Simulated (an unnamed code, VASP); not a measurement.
# Two plane-wave programs on MgS

```
Mg S
1.0
     0.00000    2.60000    2.60000
     2.60000    0.00000    2.60000
     2.60000    2.60000    0.00000
Mg S
1 1
Direct
  0.00000 0.00000 0.00000
  0.50000 0.50000 0.50000
```

Alike in both runs: task relaxation of cell and atoms; functional PBEsol; k mesh 10 × 10 × 10; occupations gaussian, width 0.02 eV; no spin polarisation.

|  | VASP | unnamed code |
| --- | --- | --- |
| version | VASP 6.6.1 | unnamed code |
| potentials or method | VASP PAW PBE potentials, release 64 (Mg, S) | scalar-relativistic, plane waves, PAW |
| plane-wave cutoff (eV) | 600 | 420 |
| valence electrons in the cell | 8 | 16 |

|  | VASP | unnamed code | unnamed code less VASP |
| --- | --- | --- | --- |
| gap on the k mesh at the Fermi level, each at its own relaxed structure (eV) | 2.73 | 2.73 | -0.008 |
| relaxed volume (Å³/atom) | 17.36 | 17.39 | +0.038 |
| relaxed length of the cell vector where the two differ most in proportion (Å) | 3.662 | 3.664 | +0.0027 |

VASP's potentials were made for PBE, not for PBEsol. VASP's potentials hold 8 valence electrons a cell and the unnamed code's 16, so a difference there can come from the potentials and not from the codes.

Time and hardware:

- unnamed code: 3.5 s of wall time on 4 threads of an AMD EPYC (Zen 3), started by `dft run input.yaml --threads 4 --pin off --max-ram 8192MiB --backend cpu --events-out ev --progress --plain --runs-dir out`.

Each time is that of a single run on a host shared with other jobs, which can slow it. The unnamed code's time covers its whole relaxation, of 4 steps. The unnamed code was a development build. These times show the scale of the cost.
